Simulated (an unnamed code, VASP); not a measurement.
## In2O3 in VASP and in the unnamed code

INCAR

```
PREC = Accurate ; ENCUT = 520
EDIFF = 1E-7 ; ISMEAR = 0
SIGMA = 0.05 ; LREAL = False
LASPH = True ; NELM = 60
ALGO = Normal ; ISIF = 2
LWAVE = False ; LCHARG = False
GGA = CA ; NBANDS = 55
```

Contents of KPOINTS:

```
Automatic mesh
0
Gamma
  6 6 6
```

POSCAR

```
In2O3
1.0
    2.6216569290      1.5136143337      4.7907162542
   -2.6216569290      1.5136143337      4.7907162542
    0.0000000000     -3.0272286674      4.7907162542
In O
4 6
Direct
    0.3576778379      0.3576778379      0.3576778379
    0.1423221621      0.1423221621      0.1423221621
    0.6423221621      0.6423221621      0.6423221621
    0.8576778379      0.8576778379      0.8576778379
    0.5455327428      0.9544672572      0.2500000000
    0.2500000000      0.5455327428      0.9544672572
    0.9544672572      0.2500000000      0.5455327428
    0.4544672572      0.0455327428      0.7500000000
    0.7500000000      0.4544672572      0.0455327428
    0.0455327428      0.7500000000      0.4544672572
```

Input for the unnamed code:

```yaml
crystal:
  lattice:
    - [2.621656929, 1.5136143337, 4.7907162542]
    - [-2.621656929, 1.5136143337, 4.7907162542]
    - [0.0, -3.0272286674, 4.7907162542]
  atoms:
    - { symbol: In, position: [0.3576778379, 0.3576778379, 0.3576778379] }
    - { symbol: In, position: [0.1423221621, 0.1423221621, 0.1423221621] }
    - { symbol: In, position: [0.6423221621, 0.6423221621, 0.6423221621] }
    - { symbol: In, position: [0.8576778379, 0.8576778379, 0.8576778379] }
    - { symbol: O, position: [0.5455327428, 0.9544672572, 0.25] }
    - { symbol: O, position: [0.25, 0.5455327428, 0.9544672572] }
    - { symbol: O, position: [0.9544672572, 0.25, 0.5455327428] }
    - { symbol: O, position: [0.4544672572, 0.0455327428, 0.75] }
    - { symbol: O, position: [0.75, 0.4544672572, 0.0455327428] }
    - { symbol: O, position: [0.0455327428, 0.75, 0.4544672572] }
basis:
  ecutwfc: 420
kpoints:
  mp_grid: { grid: [6, 6, 6] }
hamiltonian:
  xc: lda
scf:
  occupations: { method: gaussian, width: 0.05 }
output:
  forces: true
  stress: true
  eigenvalues: true
```

Change from the starting cell: strain -0.040 along x and y, +0.000 along z, atoms carried along.

Alike in both runs: task single point; functional LDA; k mesh 6 × 6 × 6; occupations gaussian, width 0.05 eV; no spin polarisation.

```csv
,VASP,unnamed code
version,VASP 6.6.1,unnamed code
potentials or method,"VASP PAW LDA potentials, release 64 (In_d, O)","scalar-relativistic, plane waves, PAW"
plane-wave cutoff (eV),520,420
valence electrons in the cell,88,88
```

```csv
,VASP,unnamed code,unnamed code less VASP
gap on the k mesh at the Fermi level (eV),1.78,1.76,-0.022
least direct gap on the mesh (eV),1.78,1.76,-0.022
pressure (GPa),20.6,19.5,-1.05
"traceless stress, the component that is largest in VASP (GPa)",-7.52,-7.38,+0.140
rms of the force components (eV/Å),0.127,0.122,-0.0052
```

LDA's correlation is that of Perdew and Zunger in VASP and of Perdew and Wang (1992) in the unnamed code. Atom by atom the forces differ by 0.006 eV/Å (rms over components).

How long it took:

|  | VASP | unnamed code |
| --- | --- | --- |
| wall time | not given | 5.2 s |
| run on | 1 core | 2 threads |
| processor | Intel Xeon Platinum 8488C (Sapphire Rapids) | Arm Neoverse V2 |
| launch command | `mpirun -np 1 vasp_std > vasp.out` | `dft run input.yaml --threads 2 --pin off --max-ram 5120MiB --backend cpu --events-out ev --progress --plain --runs-dir out` |

Each time is that of a single run on a host shared with other jobs, which can slow it. A time includes anything else that the run computed. The unnamed code was a development build.
